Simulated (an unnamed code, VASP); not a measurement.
## CuO: VASP beside the unnamed code

```
Cu O
1.0
     2.87950    0.00000    0.00000
     0.03907    2.87928    0.00000
     0.01750    0.01724    5.17634
Cu O
2 2
Direct
  0.50000 0.00000 0.50000
  0.00000 0.50000 0.00000
  0.00158 0.99833 0.25011
  0.99842 0.00167 0.74989
```

Alike in both runs: task single point; functional PBE; k mesh 6 × 6 × 4; occupations gaussian, width 0.1 eV; collinear spin.

|  | VASP | unnamed code |
| --- | --- | --- |
| version | VASP 6.6.1 | unnamed code |
| potentials or method | VASP PAW PBE potentials, release 64 (Cu, O) | scalar-relativistic, plane waves, PAW |
| plane-wave cutoff (eV) | 600 | 420 |
| valence electrons in the cell | 34 | 50 |

The unnamed code gave:

* gap on the k mesh at the Fermi level (eV): none
* pressure (GPa): 5.8
* traceless stress, the component that is largest in VASP (GPa): -1.05
* rms of the force components (eV/Å): 0.005
* net moment per atom (μB): 0.00

**Question.** What did VASP give for the same quantities?

**Answer.** gap on the k mesh at the Fermi level (eV): none; pressure (GPa): 6.4; traceless stress, the component that is largest in VASP (GPa): -0.72; rms of the force components (eV/Å): 0.005; net moment per atom (μB): 0.00.

Atom by atom the forces differ by 0.000 eV/Å (rms over components). A gap of «none» marks a metal or a gap that the smearing closes. VASP's potentials hold 34 valence electrons a cell and the unnamed code's 50, so a difference there can come from the potentials and not from the codes. The unnamed code's warnings: seeded moment not kept.

The k mesh is coarse, so the values compare programs but aren't converged.

Time and hardware:

- unnamed code: 7.8 s of wall time on 1 thread of an AMD EPYC 9B45 (Zen 5), started by `dft run input.yaml --threads 1 --pin off --max-ram 2560MiB --backend cpu --events-out ev --progress --plain --runs-dir out`.

Each time is that of a single run on a host shared with other jobs, which can slow it. A time includes anything else that the run computed. The unnamed code was a development build.
